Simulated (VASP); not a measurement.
**Si: relaxation of cell and atoms with LDA**

Si:

```xyz
2
Lattice="0.0000 2.7150 2.7150 2.7150 0.0000 2.7150 2.7150 2.7150 0.0000" Properties=species:S:1:pos:R:3 pbc="T T T"
Si    0.0000    0.0000    0.0000
Si    1.3575    1.3575    1.3575
```

```
Program                : VASP 6.6.1
Task                   : relaxation of cell and atoms
Functional             : LDA
Potentials or basis    : VASP PAW LDA potentials, release 64 (Si)
Cutoff                 : 500 eV
k mesh                 : 8 × 8 × 8
Occupations            : methfessel-paxton, width 0.02 eV
Spin                   : no spin polarisation
Target pressure        : 20 GPa
Dipole correction      : no
Further INCAR settings : ALGO = Normal; EDIFF = 1e-07; IBRION = 2; EDIFFG = -0.01; NSW = 80; ISIF = 3
```

| Property | Result |
| --- | --- |
| Relaxed volume | 16.95 Å³/atom |
| Relaxed cell | a = 3.633 Å, b = 3.633 Å, c = 3.633 Å, α = 60.00°, β = 60.00°, γ = 60.00° |
| Space group after relaxing (to 0.1 Å) | Fd-3m (No. 227) |
| Energy change on relaxing (the run minimises the enthalpy) | +150.3 meV/atom |
| Ionic steps | 7 |
| Pressure after relaxing | 20.0 GPa |
| Band gap on the k mesh | 0.22 eV (least direct gap 2.58 eV) |

Step by step:
```csv
step,energy change (eV),largest force (eV/Å),pressure (GPa),volume (Å³)
1,0.0000,0.0000,-1.40,40.03
2,2.4981,0.0000,85.15,26.45
3,0.2518,0.0000,17.95,34.32
4,0.2909,0.0000,19.60,33.98
5,0.3051,0.0000,20.18,33.87
6,0.2947,0.0000,19.76,33.95
7,0.3006,0.0000,20.00,33.91
```

Final structure:
```yaml
crystal:
  lattice:
    - [0.00000, 2.56889, 2.56889]
    - [2.56889, 0.00000, 2.56889]
    - [2.56889, 2.56889, 0.00000]
  atoms:
    - { symbol: Si, position: [0.00000, 0.00000, 0.00000] }
    - { symbol: Si, position: [0.25000, 0.25000, 0.25000] }
```

Levels at points of the mesh, in eV from the valence-band top:
```
           k point  band 1  band 2  band 3  band 4  band 5  band 6  band 7  band 8
(0.00, 0.00, 0.00)  -13.18    0.00    0.00    0.00    2.58    2.58    2.58    5.22
(0.50, 0.00, 0.00)  -10.38   -7.86   -1.34   -1.34    2.03    3.17    3.17    7.73
(0.50, 0.50, 0.00)   -8.40   -8.40   -3.31   -3.31    0.24    0.24   11.46   11.46
```

Wall time 16 s on 1 thread of Intel Xeon 8481C, with other jobs on the host, peak memory 0.14 GiB.

Caveat: the cell is relaxed towards a set pressure, so the run minimises the enthalpy, not the energy; the volume moved by over 15 % at a fixed basis, so the end points are rough. A k mesh can miss the band edges.
